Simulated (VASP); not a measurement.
Wanted: the native input for a VASP 6.6.1 run.

```
Task                   : single point
Functional             : PBE
Dispersion             : D3(BJ)
Potentials or basis    : VASP PAW PBE potentials, release 64 (Ga_d, Sb)
Cutoff                 : 400 eV
k mesh                 : 9 × 9 × 1
Occupations            : gaussian, width 0.01 eV
Spin                   : no spin polarisation
Dipole correction      : yes
Further INCAR settings : ALGO = Normal; EDIFF = 1e-06; NBANDS = 16; NELMDL = -8
```

The structure of GaSb lies in POSCAR:

```
GaSb
1.0
    4.5260000000      0.0000000000      0.0000000000
   -2.2630000000      3.9196309775      0.0000000000
    0.0000000000      0.0000000000     28.0000000000
Ga Sb
1 1
Direct
    0.3333333333      0.6666666667      0.5107857143
    0.6666666667      0.3333333333      0.4892142857
```

The input as run:

INCAR

```
SYSTEM = GaSb
  PREC = Accurate
  ENCUT = 400
  EDIFF = 1E-6
  ISMEAR = 0
  SIGMA = 0.01
  LREAL = .FALSE.
  LASPH = .TRUE.
  NELM = 120
  ALGO = Normal
  ISIF = 2
  LWAVE = .FALSE.
  LCHARG = .FALSE.
  LDIPOL = .TRUE.
  IDIPOL = 3
  DIPOL = 0.5 0.5 0.500
  GGA = PE
  IVDW = 12
  NBANDS = 16
  GGA_COMPAT = .FALSE.
  NELMDL = -8
```

KPOINTS

```
regular mesh
0
G
  9 9 1
  0 0 0
```

Potentials or basis: VASP PAW PBE potentials, release 64 (Ga_d, Sb).

Launch:

```console
$ cat potpaw_PBE.64/Ga_d/POTCAR potpaw_PBE.64/Sb/POTCAR > POTCAR
$ mpirun -np 1 vasp_std > vasp.out
```

It gave:

```json
{
 "Largest force": "0.085 eV/Å",
 "Band gap on the k mesh": "0.08 eV (least direct gap 0.41 eV)",
 "Dispersion energy per atom": "-0.129 eV"
}
```

Caveat: semilocal functionals underestimate gaps, and a narrow one can read as zero; spin-orbit coupling is left out, which moves the levels of the heavy elements.

Run time: 2.7 min on 1 thread of Intel(R) Xeon(R) Processor (Emerald Rapids), with other jobs on the host, peak memory 0.42 GiB.
